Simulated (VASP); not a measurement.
Write the native input for VASP 6.6.1 that does the following.

- Task: single point
- Functional: LDA
- Potentials or basis: VASP PAW LDA potentials, release 64 (O, Zr_sv, N)
- Cutoff: 520 eV
- k mesh: 4 × 4 × 1
- Occupations: methfessel-paxton, width 0.1 eV
- Spin: no spin polarisation
- Dipole correction: yes
- Further INCAR settings: LREAL = Auto; ALGO = Normal; EDIFF = 1e-06; NBANDS = 193; NELMDL = -8

The structure of Zr17N8O15 (an interface model) lies in POSCAR:

```
Zr17N8O15
1.0
    0.0000000286      6.1561463390      0.0000000000
   -5.3313791333     -3.0780731447      0.0000000000
    0.0000000000      0.0000000000     24.8304361392
O Zr N
15 17 8
Direct
    0.6672772746      0.3355439608      0.2521191339
    0.3311227058      0.6650666471      0.2521191339
    0.0016000195     -0.0006106080      0.2521191339
    0.3374944702      0.0012221294      0.3125591802
    0.9970609925      0.3291721965      0.3125591802
    0.6654445373      0.6696056742      0.3125591802
    0.6666666667      0.0000000000      0.3703227895
    0.3333333333      0.3333333333      0.3682687881
    0.0000000000      0.6666666667      0.3668223467
    0.3196560633      0.6578886328      0.4271215507
    0.0087780339     -0.0048992362      0.4271215507
    0.6715659028      0.3470106034      0.4271215507
    0.6559639609      0.6870076373      0.4880447196
    0.3643770098      0.0107027058      0.4880447196
   -0.0203409707      0.3022896569      0.4880447196
    0.3333333333      0.3333333333      0.2833890709
    0.0000000000      0.6666666667      0.2826375298
    0.6666666667      0.0000000000      0.2836956713
    0.3332354037     -0.0016037449      0.3980011394
   -0.0015058153      0.3334312630      0.3980011394
    0.6682704116      0.6681724819      0.3980011394
    0.3005272271      0.6310636768      0.5151086946
    0.0356029899      0.0027968837      0.5151086946
    0.6638697830      0.3661394396      0.5151086946
    0.4963021902      0.1631503845      0.6328275583
    0.5035162822      0.6664851390      0.6328275583
    1.0001815276      0.1703644765      0.6328275583
    1.0000000000      0.6666666667      0.6320061924
    0.8328820097      0.3324712991      0.7377104483
    0.8329226228      0.8337846570      0.7377104483
    0.3333333333      0.3333333333      0.7387798817
    0.3341953676      0.8337440439      0.7377104483
    0.3333333333      0.3333333333      0.5679910056
    0.3331912182      0.8265440261      0.5842244454
    0.8266861413      0.3334754485      0.5842244454
    0.8401226405      0.8399805254      0.5842244454
    0.6677059904      0.4995998350      0.6858261329
    0.6666666667      1.0000000000      0.6852315440
    0.1670668317      0.5014394888      0.6858261329
    0.1652271779      0.9989606762      0.6858261329
```

The input as run:

INCAR

```
SYSTEM = Zr17N8O15
  PREC = Accurate
  ENCUT = 520
  EDIFF = 1E-6
  ISMEAR = 1
  SIGMA = 0.1
  LREAL = Auto
  LASPH = .True.
  NELM = 120
  ALGO = Normal
  ISIF = 2
  LWAVE = .False.
  LCHARG = .False.
  LDIPOL = .True.
  IDIPOL = 3
  DIPOL = 0.5 0.5 0.492
  GGA = CA
  NBANDS = 193
  GGA_COMPAT = .False.
  NELMDL = -8
```

KPOINTS

```
regular mesh
0
Gamma
  4 4 1
  0 0 0
```

Potentials or basis: VASP PAW LDA potentials, release 64 (O, Zr_sv, N).

The run is started by

```bash
$ cat potpaw_LDA.64/O/POTCAR potpaw_LDA.64/Zr_sv/POTCAR potpaw_LDA.64/N/POTCAR > POTCAR
$ mpirun -np 1 vasp_std > vasp.out
```

Results of the run:

The largest force is 0.132 eV/Å and the band gap on the k mesh is zero (bands 167 and 168 overlap by 0.68 eV).

Run time: 99 min on 1 thread of Intel Xeon 8259CL (shared host), peak memory 0.88 GiB.
